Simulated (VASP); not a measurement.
# Mg (P6_3/mmc) in VASP: a series of runs, part 2 of 2

VASP 6.6.1.

## 3. Single point, PBEsol+D3(BJ)

This run uses another cell than the first one, of 23.24 Å³/atom.

File INCAR:

```
PREC = Accurate ; ENCUT = 600
EDIFF = 1E-6 ; ISMEAR = 0
SIGMA = 0.1 ; LREAL = False
LASPH = True ; NELM = 120
ALGO = Normal ; ISIF = 2
LWAVE = False ; LCHARG = True
GGA = PS ; IVDW = 12
LELF = True ; LVHAR = True
NBANDS = 9 ; GGA_COMPAT = False
```

File KPOINTS:

```
regular mesh
0
Gamma
  6 6 4
```

File POSCAR:

```
Mg
1.0
    3.2093000000      0.0000000000      0.0000000000
   -1.6046500000      2.7793353284      0.0000000000
    0.0000000000      0.0000000000      5.2103000000
Mg
2
Direct
    0.3333333333      0.6666666667      0.2500000000
    0.6666666667      0.3333333333      0.7500000000
```

Potentials or basis: VASP PAW PBE potentials, release 64 (Mg).

Command:

```bash
> cat potpaw_PBE.64/Mg/POTCAR > POTCAR
> mpirun -np 1 vasp_std > vasp.out
```

OUTCAR:

```text
PREC = Accurate
   ENCUT = 600
   EDIFF = 1E-6
   ISMEAR = 0
   LREAL = False
   LASPH = True
   NELM = 120
   ISIF = 2
   GGA = PS
   IVDW = 12
 IVDW          = 12

 ion  position               nearest neighbor table
   1  0.333  0.667  0.250-   2 3.20   2 3.20   2 3.20   2 3.20   2 3.20   2 3.20
   2  0.667  0.333  0.750-   1 3.20   1 3.20   1 3.20   1 3.20   1 3.20   1 3.20

  LATTYP: Found a hexagonal cell.
 ALAT       =     3.2093000000
 C/A-ratio  =     1.6235004518

  Lattice vectors:

 A1 = (   3.2093000000,   0.0000000000,   0.0000000000)
 A2 = (  -1.6046500000,   2.7793353284,   0.0000000000)
 A3 = (   0.0000000000,   0.0000000000,   5.2103000000)

Analysis of symmetry for initial positions (statically):
=====================================================================
 Subroutine PRICEL returns:
 Original cell was already a primitive cell.

 Routine SETGRP: Setting up the symmetry group for a
 hexagonal supercell.

 Subroutine GETGRP returns: Found 24 space group operations
 (whereof 12 operations were pure point group operations)
 out of a pool of 24 trial point group operations.

The static configuration has the point symmetry D_3d.
 The point group associated with its full space group is D_6h.

Analysis of symmetry for dynamics (positions and initial velocities):
=====================================================================
 Subroutine PRICEL returns:
 Original cell was already a primitive cell.

 Routine SETGRP: Setting up the symmetry group for a
 hexagonal supercell.

 Subroutine GETGRP returns: Found 24 space group operations
 (whereof 12 operations were pure point group operations)
 out of a pool of 24 trial point group operations.

The dynamic configuration has the point symmetry D_3d.
 The point group associated with its full space group is D_6h.

 Subroutine INISYM returns: Found 24 space group operations
 (whereof 12 operations are pure point group operations),
 and found     1 'primitive' translations

----------------------------------------------------------------------------------------

                                     Primitive cell

  volume of cell :      46.4744

  direct lattice vectors                    reciprocal lattice vectors
     3.209300000  0.000000000  0.000000000     0.311594429  0.179899127  0.000000000
    -1.604650000  2.779335328  0.000000000     0.000000000  0.359798255  0.000000000
     0.000000000  0.000000000  5.210300000     0.000000000  0.000000000  0.191927528

  length of vectors
     3.209300000  3.209300000  5.210300000     0.359798255  0.359798255  0.191927528

  position of ions in fractional coordinates (direct lattice)
     0.333333333  0.666666667  0.250000000
     0.666666667  0.333333333  0.750000000

  ion indices of the primitive-cell ions
   primitive index   ion index
                 1           1
                 2           2

----------------------------------------------------------------------------------------

 KPOINTS: regular mesh

Automatic generation of k-mesh.
 Grid dimensions read from file:
 generate k-points for:    6    6    4

 Generating k-lattice:

  Cartesian coordinates                     Fractional coordinates (reciprocal lattice)
     0.051932405  0.029983188  0.000000000     0.166666667 -0.000000000  0.000000000
     0.000000000  0.059966376  0.000000000     0.000000000  0.166666667  0.000000000
     0.000000000  0.000000000  0.047981882     0.000000000  0.000000000  0.250000000

  Length of vectors
     0.059966376  0.059966376  0.047981882

  Shift w.r.t. Gamma in fractional coordinates (k-lattice)
     0.000000000  0.000000000  0.000000000

 Subroutine IBZKPT returns following result:
 ===========================================

 Found     21 irreducible k-points:

 Following reciprocal coordinates:
            Coordinates               Weight
  0.000000  0.000000  0.000000      1.000000
  0.166667  0.000000  0.000000      6.000000
  0.333333  0.000000  0.000000      6.000000
  0.500000  0.000000  0.000000      3.000000
  0.166667  0.166667  0.000000      6.000000
  0.333333  0.166667  0.000000     12.000000
[... 13 lines left out ...]
  0.333333  0.166667  0.500000     12.000000
  0.333333  0.333333  0.500000      2.000000
   k-points           NKPTS =     21   k-points in BZ     NKDIM =     21   number of bands    NBANDS=      9
   number of dos      NEDOS =    301   number of ions     NIONS =      2
   total plane-waves  NPLWV =  32928
   dimension x,y,z NGX =    28 NGY =   28 NGZ =   42
   dimension x,y,z NGXF=    56 NGYF=   56 NGZF=   84
   ions per type =               2
   NGX,Y,Z   is equivalent  to a cutoff of  14.50, 14.50, 13.40 a.u.
   NGXF,Y,Z  is equivalent  to a cutoff of  29.01, 29.01, 26.80 a.u.
 SYSTEM =  unknown system
   PREC   = accura    normal or accurate (medium, high low for compatibility)
   ISTART =      0    job   : 0-new  1-cont  2-samecut
   ICHARG =      2    charge: 1-file 2-atom 10-const
   ISPIN  =      1    spin polarized calculation?
   LNONCOLLINEAR =      F non collinear calculations
   LSORBIT =      F    spin-orbit coupling
   LASPH  =      T    aspherical Exc in radial PAW
   ENCUT  =  600.0 eV  44.10 Ry    6.64 a.u.   6.41  6.41 10.41*2*pi/ulx,y,z
   NELM   =    120;   NELMIN=  2; NELMDL= -5     # of ELM steps
   EDIFF  = 0.1E-05   stopping-criterion for ELM
   LREAL  =      F    real-space projection
   EDIFFG = 0.1E-04   stopping-criterion for IOM
   NSW    =      0    number of steps for IOM
   IBRION =     -1    ionic relax: 0-MD 1-quasi-New 2-CG
   NFREE  =      0    steps in history (QN), initial steepest desc. (CG)
   ISIF   =      2    stress and relaxation
   ISYM   =      2    0-nonsym 1-usesym 2-fastsym
   POTIM  = 0.5000    time-step for ionic-motion
   TEBEG  =    0.0;   TEEND  =   0.0 temperature during run
   PSTRESS=    0.0 pullay stress
   NELECT =       4.0000    total number of electrons
   NUPDOWN=      -1.0000    fix difference up-down
   EMIN   =  10.00;   EMAX   =-10.00  energy-range for DOS
   EFERMI =   0.00;   METHOD = LEGACY
   ISMEAR =     0;   SIGMA  =   0.10  broadening in eV -4-tet -1-fermi 0-gaus
   EFERMI_NEDOS =   21; number of points for ismear=-14 and -15
   IALGO  =     38    algorithm
   IMIX   =      4    mixing-type and parameters
     AMIX     =   0.40;   BMIX     =  1.00
     AMIX_MAG =   1.60;   BMIX_MAG =  1.00
  volume/ion in A,a.u.               =      23.24       156.81
  Fermi-wavevector in a.u.,A,eV,Ry     =   0.722809  1.365911  7.108401  0.522453
  Thomas-Fermi vector in A             =   1.812866
   LORBIT       =      0    0 simple, 1 ext, 2 COOP (PROOUT), +10 PAW based schemes
   GGA     = PS    functional components
   LHFCALC =     F    Hartree Fock is set to
   AEXX    =    0.0000 exact exchange contribution
   IVDW    =    12    specifies the selected vdW correction
   LEPSILON=     F    determine dielectric tensor
   LRPA    =     F    only Hartree local field effects (RPA)
 non-spin polarized calculation
 Gauss-broadening in eV      SIGMA  =   0.10
  energy-cutoff  :      600.00
  volume of cell :       46.47
 maximum number of plane-waves:      1578
 NGX is ok and might be reduce to    28

 number of electron       4.0000000 magnetization

 Free energy of the ion-electron system (eV)
  ---------------------------------------------------
  ext. energy  EPLUGINS =         0.00000000
  ---------------------------------------------------
  free energy    TOTEN  =        -3.37983174 eV

  energy without entropy =       -3.37265744  energy(sigma->0) =       -3.37624459

 E-fermi :   2.3899     XC(G=0):  -8.4958

 val. band max:        2.3536884795   @ k =   0.1667   0.1667   0.0000
 cond. band min:       2.4045428568   @ k =   0.3333   0.1667   0.0000
 fundamental gap:      0.0508543773
 Fermi energy:         2.3899417283

 k-point     1 :       0.0000    0.0000    0.0000
  band No.  band energies     occupation
      1      -4.3474      2.00000
      2       0.8638      2.00000
      3       1.2910      2.00000
      4      13.3845      0.00000
      5      13.3845      0.00000
      6      13.4778      0.00000
      7      13.4778      0.00000
      8      14.2775      0.00000
      9      15.8547      0.00000
[... 229 lines left out ...]
 k-point    21 :       0.3333    0.3333    0.5000
  band No.  band energies     occupation
      1       2.7348      0.00000
      2       2.7348      0.00000
      3       3.2023      0.00000
      4       3.2023      0.00000
      5       4.0504      0.00000
      6       4.0504      0.00000
      7      13.3221      0.00000
      8      13.3221      0.00000
      9      13.5652      0.00000

------------------------ aborting loop because EDIFF is reached ----------------------------------------

 Edisp (eV)   -0.51612

 E8    (eV) :    -0.3421

  FORCE on cell =-STRESS in cart. coord.  units (eV):
  Direction    XX          YY          ZZ          XY          YZ          ZX
  --------------------------------------------------------------------------------------
  -------------------------------------------------------------------------------------
  Total      -0.88185    -0.88185    -0.84848     0.00000     0.00000     0.00000
  in kB     -30.40136   -30.40136   -29.25089     0.00000     0.00000     0.00000
  external pressure =      -30.02 kB  Pullay stress =        0.00 kB

 VOLUME and BASIS-vectors are now :
 -----------------------------------------------------------------------------
  energy-cutoff  :      600.00
  volume of cell :       46.47
      direct lattice vectors                 reciprocal lattice vectors
     3.209300000  0.000000000  0.000000000     0.311594429  0.179899127  0.000000000
    -1.604650000  2.779335328  0.000000000     0.000000000  0.359798255  0.000000000
     0.000000000  0.000000000  5.210300000     0.000000000  0.000000000  0.191927528

 POSITION                                       TOTAL-FORCE (eV/Angst)
 -----------------------------------------------------------------------------------
     -0.00000      1.85289      1.30258        -0.000000     -0.000000      0.000000
      1.60465      0.92645      3.90773         0.000000      0.000000      0.000000
 -----------------------------------------------------------------------------------
    total drift:                                0.000000     -0.000000      0.000000

  FREE ENERGIE OF THE ION-ELECTRON SYSTEM (eV)
  ---------------------------------------------------
  free  energy   TOTEN  =        -3.8959552448 eV

  energy  without entropy=       -3.8887809391  energy(sigma->0) =       -3.89236809
```

It took 16 s on 1 thread of Intel Xeon (Emerald Rapids), shared host; peak memory 0.17 GiB.

Results:

```yaml
Free_energy: -3.8960 eV
Pressure: -3.0 GPa
Band_gap_on_the_k_mesh: zero (bands 2 and 3 overlap by 1.56 eV)
Dispersion_energy_per_atom: -0.258 eV
```

Stress tensor (GPa, compression positive):
```
-3.04  0.00  0.00
 0.00 -3.04  0.00
 0.00  0.00 -2.93
```

Caveat: the k points lie up to 0.38 Å⁻¹ apart, too coarse for converged energies and pressures of a metal; the PAW data sets were made with another functional, which shifts forces and pressure a little.

## 4. Single point, PBEsol+D3(BJ)

This run uses another cell than the first one, of 14.89 Å³/atom.

File INCAR:

```
SYSTEM = Mg
  PREC = Accurate
  ENCUT = 600
  EDIFF = 1E-6
  ISMEAR = 0
  SIGMA = 0.1
  LREAL = .False.
  LASPH = .True.
  NELM = 120
  ALGO = Normal
  ISIF = 2
  LWAVE = .False.
  LCHARG = .False.
  GGA = PS
  IVDW = 12
  NBANDS = 9
  GGA_COMPAT = .False.
```

File KPOINTS:

```
regular mesh
0
Gamma
  18 18 10
  0 0 0
```

File POSCAR:

```
Mg
1.0
    2.7718243185      0.0000000000      0.0000000000
   -1.3859121592      2.4004702746      0.0000000000
    0.0000000000      0.0000000000      4.4750978361
Mg
2
Direct
    0.3333333333      0.6666666667      0.2500000000
    0.6666666667      0.3333333333      0.7500000000
```

Command:

```bash
> cat potpaw_PBE.64/Mg/POTCAR > POTCAR
> mpirun -np 1 vasp_std > vasp.out
```

It took 36 s on 1 thread of Intel Xeon (Emerald Rapids), shared host; peak memory 0.22 GiB.

It converged, with:

- Free energy: -3.0820 eV
- Pressure: 30.6 GPa
- Band gap on the k mesh: zero (bands 2 and 3 overlap by 2.14 eV)
- Dispersion energy per atom: -0.409 eV

Levels at points of the mesh, in eV from the Fermi level:
```tsv
k point	band 1	band 2	band 3	band 4	band 5
(0.00, 0.00, 0.00)	-9.01	-2.37	-1.19	13.55	13.55
(0.50, 0.00, 0.00)	-2.98	-2.56	3.12	3.45	4.65
(0.00, 0.00, 0.50)	-7.15	-7.15	6.54	6.54	14.35
(0.50, 0.00, 0.50)	-1.59	-1.59	-0.37	-0.37	9.53
```

Caveat: the cell stands under pressure; the PAW data sets were made with another functional, which shifts forces and pressure a little.

## 5. The runs side by side

| task | cell | k mesh | gap on the mesh (eV) | pressure (GPa) |
| --- | --- | --- | --- | --- |
| relaxation of cell and atoms | relaxed to 100 GPa from a = 2.498, b = 2.498, c = 4.047 Å, angles 90.0, 90.0, 120.0°, 2 atoms | 18 × 18 × 10 | none | 100.0 |
| single point | a = 3.209, b = 3.209, c = 5.210 Å, angles 90.0, 90.0, 120.0°, 2 atoms | 6 × 6 × 4 | none | -3.0 |
| single point | a = 2.772, b = 2.772, c = 4.475 Å, angles 90.0, 90.0, 120.0°, 2 atoms | 18 × 18 × 10 | none | 30.6 |

Alike in all rows: level PBEsol+D3(BJ); potentials or basis VASP PAW PBE potentials, release 64 (Mg); no spin polarisation; cutoff (eV) 600; smearing gaussian 0.1 eV.

Caveats: some runs use coarse meshes; the PAW data sets were made with another functional, which shifts forces and pressure a little; the cell is relaxed towards a set pressure, so the run minimises the enthalpy, not the energy (at least some runs); the cell stands under pressure (at least some runs).

Absolute energies hang on the potentials; compare differences alone.

The gap in the log of VASP goes by the Fermi energy; the results here count the filled bands.